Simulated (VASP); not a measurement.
# AlRu in VASP: single point with PBE

Aim: the single point of AlRu with PBE.

Program: VASP 6.6.1. These are calculated values, not measurements. Logs are shortened: lines on timing, memory, paths and dates and some standing lists are left out, and cuts for length are marked.

**1. The cell of the first run**

The cell holds a slab with vacuum, 12 atoms: a = 3.004 Å, b = 4.248 Å, c = 32.310 Å, α = 90.00°, β = 90.00°, γ = 90.00°.

**2. Single point, PBE**

INCAR reads:

```
SYSTEM = AlRu
ALGO = Normal ; DIPOL = 0.5 0.5 0.350
EDIFF = 1E-6 ; ENCUT = 400
GGA = PE ; GGA_COMPAT = .FALSE.
IDIPOL = 3 ; ISIF = 2
ISMEAR = 1 ; LASPH = .TRUE.
LCHARG = .FALSE. ; LDIPOL = .TRUE.
LREAL = .FALSE. ; LWAVE = .FALSE.
NBANDS = 63 ; NELM = 120
NELMDL = -8 ; PREC = Accurate
SIGMA = 0.1
```

KPOINTS reads:

```
k-points
0
G
  12 8 1
  0 0 0
```

POSCAR reads:

```
AlRu
1.0
    3.0037825000      0.0000000000      0.0000000000
    0.0000000000      4.2479899698      0.0000000000
    0.0000000000      0.0000000000     32.3100208462
Ru Al
6 6
Direct
    0.0000000000      0.0000000000      0.1857009015
    0.0000000000      0.5000000000      0.2511404922
    0.0000000000      0.0000000000      0.3163111242
    0.0000000000      0.5000000000      0.3815317033
    0.0000000000      0.0000000000      0.4485085321
    0.0000000000      0.5000000000      0.5166713013
    0.5000000000      0.5000000000      0.1857009015
    0.5000000000      0.0000000000      0.2508652094
    0.5000000000      0.5000000000      0.3162356660
    0.5000000000      0.0000000000      0.3826669946
    0.5000000000      0.5000000000      0.4470737247
    0.5000000000      1.0000000000      0.5123879632
```

Potentials or basis: VASP PAW PBE potentials, release 64 (Ru_pv, Al).

Started as:

```
$ cat potpaw_PBE.64/Ru_pv/POTCAR potpaw_PBE.64/Al/POTCAR > POTCAR
$ mpirun -np 1 vasp_std > vasp.out
```

OUTCAR:

```text
SYSTEM = AlRu
   EDIFF = 1E-6
   ENCUT = 400
   GGA = PE
   ISIF = 2
   ISMEAR = 1
   LASPH = .TRUE.
   LREAL = .FALSE.
   NELM = 120
   NELMDL = -8
   PREC = Accurate

 ion  position               nearest neighbor table
   1  0.000  0.000  0.186-   8 2.59   8 2.59   7 2.60   7 2.60   7 2.60   7 2.60   2 3.00   2 3.00

   2  0.000  0.500  0.251-   9 2.58   9 2.58   7 2.59   7 2.59   8 2.60   8 2.60   8 2.60   8 2.60
                             3 2.99   3 2.99   1 3.00   1 3.00
   3  0.000  0.000  0.316-   8 2.59   8 2.59   9 2.60   9 2.60   9 2.60   9 2.60  10 2.62  10 2.62
                             2 2.99   2 2.99   4 2.99   4 2.99
   4  0.000  0.500  0.382-   9 2.59   9 2.59  11 2.60  11 2.60  10 2.60  10 2.60  10 2.60  10 2.60
                             3 2.99   3 2.99   5 3.03   5 3.03
   5  0.000  0.000  0.449-  12 2.55  12 2.55  11 2.60  11 2.60  11 2.60  11 2.60  10 2.60  10 2.60
                             4 3.03   4 3.03   6 3.06   6 3.06
   6  0.000  0.500  0.517-  12 2.61  12 2.61  12 2.61  12 2.61  11 2.70  11 2.70   5 3.06   5 3.06

   7  0.500  0.500  0.186-   2 2.59   2 2.59   1 2.60   1 2.60   1 2.60   1 2.60   8 2.99   8 2.99

   8  0.500  0.000  0.251-   1 2.59   1 2.59   3 2.59   3 2.59   2 2.60   2 2.60   2 2.60   2 2.60
                             7 2.99   7 2.99   9 3.00   9 3.00
   9  0.500  0.500  0.316-   2 2.58   2 2.58   4 2.59   4 2.59   3 2.60   3 2.60   3 2.60   3 2.60
                             8 3.00   8 3.00  10 3.02  10 3.02
  10  0.500  0.000  0.383-   4 2.60   4 2.60   4 2.60   4 2.60   5 2.60   5 2.60   3 2.62   3 2.62
                            11 2.97  11 2.97   9 3.02   9 3.02
  11  0.500  0.500  0.447-   4 2.60   4 2.60   5 2.60   5 2.60   5 2.60   5 2.60   6 2.70   6 2.70
                            10 2.97  10 2.97  12 2.99  12 2.99
  12  0.500  0.000  0.512-   5 2.55   5 2.55   6 2.61   6 2.61   6 2.61   6 2.61  11 2.99  11 2.99

  LATTYP: Found a simple orthorhombic cell.
 ALAT       =     3.0037825000
 B/A-ratio  =     1.4142135690
 C/A-ratio  =    10.7564448645

  Lattice vectors:

 A1 = (   3.0037825000,   0.0000000000,   0.0000000000)
 A2 = (   0.0000000000,   4.2479899698,   0.0000000000)
 A3 = (   0.0000000000,   0.0000000000,  32.3100208462)

Analysis of symmetry for initial positions (statically):
=====================================================================
 Subroutine PRICEL returns:
 Original cell was already a primitive cell.

 Routine SETGRP: Setting up the symmetry group for a
 simple orthorhombic supercell.

 Subroutine GETGRP returns: Found  4 space group operations
 (whereof  4 operations were pure point group operations)
 out of a pool of  8 trial point group operations.

The static configuration has the point symmetry C_2v.

Analysis of symmetry for dynamics (positions and initial velocities):
=====================================================================
 Subroutine PRICEL returns:
 Original cell was already a primitive cell.

 Routine SETGRP: Setting up the symmetry group for a
 simple orthorhombic supercell.

 Subroutine GETGRP returns: Found  4 space group operations
 (whereof  4 operations were pure point group operations)
 out of a pool of  8 trial point group operations.

The dynamic configuration has the point symmetry C_2v.

 Subroutine INISYM returns: Found  4 space group operations
 (whereof  4 operations are pure point group operations),
 and found     1 'primitive' translations

----------------------------------------------------------------------------------------

                                     Primitive cell

  volume of cell :     412.2771

  direct lattice vectors                    reciprocal lattice vectors
     3.003782500  0.000000000  0.000000000     0.332913585  0.000000000  0.000000000
     0.000000000  4.247989970  0.000000000     0.000000000  0.235405452  0.000000000
     0.000000000  0.000000000 32.310020846     0.000000000  0.000000000  0.030950150

  length of vectors
     3.003782500  4.247989970 32.310020846     0.332913585  0.235405452  0.030950150

  position of ions in fractional coordinates (direct lattice)
     0.000000000  0.000000000  0.185700901
     0.000000000  0.500000000  0.251140492
     0.000000000  0.000000000  0.316311124
     0.000000000  0.500000000  0.381531703
     0.000000000  0.000000000  0.448508532
     0.000000000  0.500000000  0.516671301
     0.500000000  0.500000000  0.185700901
     0.500000000  0.000000000  0.250865209
     0.500000000  0.500000000  0.316235666
     0.500000000  0.000000000  0.382666995
     0.500000000  0.500000000  0.447073725
     0.500000000  0.000000000  0.512387963

  ion indices of the primitive-cell ions
   primitive index   ion index
                 1           1
                 2           2
                 3           3
                 4           4
                 5           5
                 6           6
                 7           7
                 8           8
                 9           9
                10          10
                11          11
                12          12

----------------------------------------------------------------------------------------

 KPOINTS: k-points

Automatic generation of k-mesh.
 Grid dimensions read from file:
 generate k-points for:   12    8    1

 Generating k-lattice:

  Cartesian coordinates                     Fractional coordinates (reciprocal lattice)
     0.027742799  0.000000000  0.000000000     0.083333333  0.000000000  0.000000000
     0.000000000  0.029425682  0.000000000     0.000000000  0.125000000  0.000000000
     0.000000000  0.000000000  0.030950150     0.000000000  0.000000000  1.000000000

  Length of vectors
     0.027742799  0.029425682  0.030950150

  Shift w.r.t. Gamma in fractional coordinates (k-lattice)
     0.000000000  0.000000000  0.000000000

 Subroutine IBZKPT returns following result:
 ===========================================

 Found     35 irreducible k-points:

 Following reciprocal coordinates:
            Coordinates               Weight
  0.000000  0.000000  0.000000      1.000000
  0.083333  0.000000  0.000000      2.000000
  0.166667  0.000000  0.000000      2.000000
  0.250000  0.000000  0.000000      2.000000
  0.333333  0.000000  0.000000      2.000000
  0.416667  0.000000  0.000000      2.000000
[... 16 lines left out ...]
  0.083333  0.375000  0.000000      4.000000
  0.166667  0.375000  0.000000      4.000000
 [... further k-points ...]
   k-points           NKPTS =     35   k-points in BZ     NKDIM =     35   number of bands    NBANDS=     63
   number of dos      NEDOS =    301   number of ions     NIONS =     12
   total plane-waves  NPLWV = 120960
   dimension x,y,z NGX =    20 NGY =   28 NGZ =  216
   dimension x,y,z NGXF=    40 NGYF=   56 NGZF=  432
   ions per type =               6   6
   NGX,Y,Z   is equivalent  to a cutoff of  11.07, 10.96, 11.11 a.u.
   NGXF,Y,Z  is equivalent  to a cutoff of  22.14, 21.92, 22.23 a.u.
 SYSTEM =  AlRu
   PREC   = accura    normal or accurate (medium, high low for compatibility)
   ISTART =      0    job   : 0-new  1-cont  2-samecut
   ICHARG =      2    charge: 1-file 2-atom 10-const
   ISPIN  =      1    spin polarized calculation?
   LNONCOLLINEAR =      F non collinear calculations
   LSORBIT =      F    spin-orbit coupling
   LASPH  =      T    aspherical Exc in radial PAW
   ENCUT  =  400.0 eV  29.40 Ry    5.42 a.u.   4.90  6.93 52.69*2*pi/ulx,y,z
   NELM   =    120;   NELMIN=  2; NELMDL= -8     # of ELM steps
   EDIFF  = 0.1E-05   stopping-criterion for ELM
   LREAL  =      F    real-space projection
   EDIFFG = 0.1E-04   stopping-criterion for IOM
   NSW    =      0    number of steps for IOM
   IBRION =     -1    ionic relax: 0-MD 1-quasi-New 2-CG
   NFREE  =      0    steps in history (QN), initial steepest desc. (CG)
   ISIF   =      2    stress and relaxation
   ISYM   =      2    0-nonsym 1-usesym 2-fastsym
   POTIM  = 0.5000    time-step for ionic-motion
   TEBEG  =    0.0;   TEEND  =   0.0 temperature during run
   PSTRESS=    0.0 pullay stress
   NELECT =     102.0000    total number of electrons
   NUPDOWN=      -1.0000    fix difference up-down
   EMIN   =  10.00;   EMAX   =-10.00  energy-range for DOS
   EFERMI =   0.00;   METHOD = LEGACY
   ISMEAR =     1;   SIGMA  =   0.10  broadening in eV -4-tet -1-fermi 0-gaus
   EFERMI_NEDOS =   21; number of points for ismear=-14 and -15
   IALGO  =     38    algorithm
   IMIX   =      4    mixing-type and parameters
     AMIX     =   0.40;   BMIX     =  1.00
     AMIX_MAG =   1.60;   BMIX_MAG =  1.00
  volume/ion in A,a.u.               =      34.36       231.85
  Fermi-wavevector in a.u.,A,eV,Ry     =   1.027729  1.942126 14.370831  1.056226
  Thomas-Fermi vector in A             =   2.161689
   LORBIT       =      0    0 simple, 1 ext, 2 COOP (PROOUT), +10 PAW based schemes
   GGA     = PE    functional components
   LHFCALC =     F    Hartree Fock is set to
   AEXX    =    0.0000 exact exchange contribution
   IVDW    =     0    specifies the selected vdW correction
   LEPSILON=     F    determine dielectric tensor
   LRPA    =     F    only Hartree local field effects (RPA)
 non-spin polarized calculation
 Methfessel and Paxton  Order N= 1 SIGMA  =   0.10
  energy-cutoff  :      400.00
  volume of cell :      412.28
 maximum number of plane-waves:      7600
 NGX is ok and might be reduce to    20
   NGX =  9   NGY = 13   NGZ =105

 dipolmoment           0.000000      0.000000     -0.015603 electrons x Angstroem

 number of electron     101.9999973 magnetization

 dipolmoment           0.000000      0.000000      0.003980 electrons x Angstroem

 Free energy of the ion-electron system (eV)
  ---------------------------------------------------
  ext. energy  EPLUGINS =         0.00000000
  ---------------------------------------------------
  free energy    TOTEN  =       -81.90601766 eV

  energy without entropy =      -81.91108092  energy(sigma->0) =      -81.90770542

 E-fermi :   1.3805     XC(G=0):  -5.5829

 val. band max:        1.3773102058   @ k =   0.0000   0.3750   0.0000
 cond. band min:       1.3951111472   @ k =   0.3333   0.1250   0.0000
 fundamental gap:      0.0178009414
 Fermi energy:         1.3804810934

 k-point     1 :       0.0000    0.0000    0.0000
  band No.  band energies     occupation
      1     -40.5866      2.00000
      2     -40.5864      2.00000
      3     -40.5600      2.00000
      4     -40.5544      2.00000
      5     -40.5078      2.00000
      6     -40.4977      2.00000
[... 55 lines left out ...]
     62       5.9800      0.00000
     63       6.3219      0.00000

 k-point     2 :       0.0833    0.0000    0.0000
  band No.  band energies     occupation
      1     -40.5851      2.00000
      2     -40.5850      2.00000
      3     -40.5585      2.00000
      4     -40.5531      2.00000
      5     -40.5064      2.00000
      6     -40.4964      2.00000
[... 55 lines left out ...]
     62       6.2473      0.00000
     63       6.4352      0.00000

 k-point     3 :       0.1667    0.0000    0.0000
  band No.  band energies     occupation
      1     -40.5811      2.00000
      2     -40.5811      2.00000
      3     -40.5546      2.00000
      4     -40.5494      2.00000
      5     -40.5027      2.00000
      6     -40.4930      2.00000
[... 1375 lines left out ...]
     62       5.8325      0.00000
     63       6.6941      0.00000

 k-point    24 :       0.1667    0.3750    0.0000
  band No.  band energies     occupation
      1     -40.6022      2.00000
      2     -40.5938      2.00000
      3     -40.5663      2.00000
      4     -40.5555      2.00000
      5     -40.5031      2.00000
      6     -40.4916      2.00000
[... 55 lines left out ...]
     62       6.3328      0.00000
     63       6.9569      0.00000

 [... further k-points ...]

------------------------ aborting loop because EDIFF is reached ----------------------------------------

 vacuum level on the upper side and lower side of the slab       (xc-potential included)         0.009        -0.044

  FORCE on cell =-STRESS in cart. coord.  units (eV):
  Direction    XX          YY          ZZ          XY          YZ          ZX
  --------------------------------------------------------------------------------------
  -------------------------------------------------------------------------------------
  Total       -5.1968185     -6.4581945     -2.0956115      0.0000000      0.0000000      0.0000000
  in kB      -20.1957009    -25.0976179     -8.1438946      0.0000000      0.0000000      0.0000000
  external PRESSURE =     -17.8124045 kB  Pullay stress =       0.0000000 kB

 VOLUME and BASIS-vectors are now :
 -----------------------------------------------------------------------------
  energy-cutoff  :      400.00
  volume of cell :      412.28
      direct lattice vectors                 reciprocal lattice vectors
     3.003782500  0.000000000  0.000000000     0.332913585  0.000000000  0.000000000
     0.000000000  4.247989970  0.000000000     0.000000000  0.235405452  0.000000000
     0.000000000  0.000000000 32.310020846     0.000000000  0.000000000  0.030950150

 POSITION                                       TOTAL-FORCE (eV/Angst)
 -----------------------------------------------------------------------------------
      0.00000      0.00000      6.00000         0.000000      0.000000      0.005424
      0.00000      2.12399      8.11435         0.000000      0.000000     -0.038320
      0.00000      0.00000     10.22002         0.000000      0.000000      0.023014
      0.00000      2.12399     12.32730         0.000000      0.000000      0.234181
      0.00000      0.00000     14.49132         0.000000      0.000000     -0.111876
      0.00000      2.12399     16.69366         0.000000      0.000000     -0.838018
      1.50189      2.12399      6.00000         0.000000      0.000000     -0.003802
      1.50189      0.00000      8.10546         0.000000      0.000000      0.003033
      1.50189      2.12399     10.21758         0.000000      0.000000     -0.016128
      1.50189      0.00000     12.36398         0.000000      0.000000     -0.011084
      1.50189      2.12399     14.44496         0.000000      0.000000      0.446496
      1.50189      0.00000     16.55527         0.000000      0.000000      0.307080
 -----------------------------------------------------------------------------------
    total drift:                                0.000000      0.000000     -0.000783

  FREE ENERGIE OF THE ION-ELECTRON SYSTEM (eV)
  ---------------------------------------------------
  free  energy   TOTEN  =       -81.9060176618 eV

  energy  without entropy=      -81.9110809221  energy(sigma->0) =      -81.90770542

 vacuum level on the upper side and lower side of the slab         6.026         5.985
```

Wall time 54 min (1 thread of Intel Xeon 8259CL, shared host); peak memory 0.63 GiB.

What came out:

| Property | Result |
| --- | --- |
| Free energy | -81.9060 eV |
| Largest force | 0.838 eV/Å |
| Band gap on the k mesh | zero (bands 51 and 52 overlap by 1.79 eV) |

Forces on the atoms (eV/Å):
```
Ru   0.000  0.000  0.005
Ru   0.000  0.000 -0.038
Ru   0.000  0.000  0.023
Ru   0.000  0.000  0.234
Ru   0.000  0.000 -0.112
Ru   0.000  0.000 -0.838
Al   0.000  0.000 -0.004
Al   0.000  0.000  0.003
Al   0.000  0.000 -0.016
Al   0.000  0.000 -0.011
Al   0.000  0.000  0.446
Al   0.000  0.000  0.307
```

Levels at points of the mesh, in eV from the Fermi level:
| k point | band 48 | band 49 | band 50 | band 51 | band 52 | band 53 | band 54 | band 55 |
| --- | --- | --- | --- | --- | --- | --- | --- | --- |
| (0.00, 0.00, 0.00) | -0.35 | -0.29 | -0.08 | -0.02 | 0.02 | 0.09 | 0.12 | 0.16 |
| (0.50, 0.00, 0.00) | 0.23 | 0.48 | 0.66 | 1.14 | 1.32 | 1.80 | 2.21 | 2.23 |
| (0.00, 0.50, 0.00) | -0.79 | -0.24 | -0.22 | 0.09 | 0.14 | 0.33 | 0.34 | 0.56 |
| (0.50, 0.50, 0.00) | -0.66 | -0.35 | -0.27 | 0.11 | 0.21 | 0.66 | 0.70 | 1.20 |
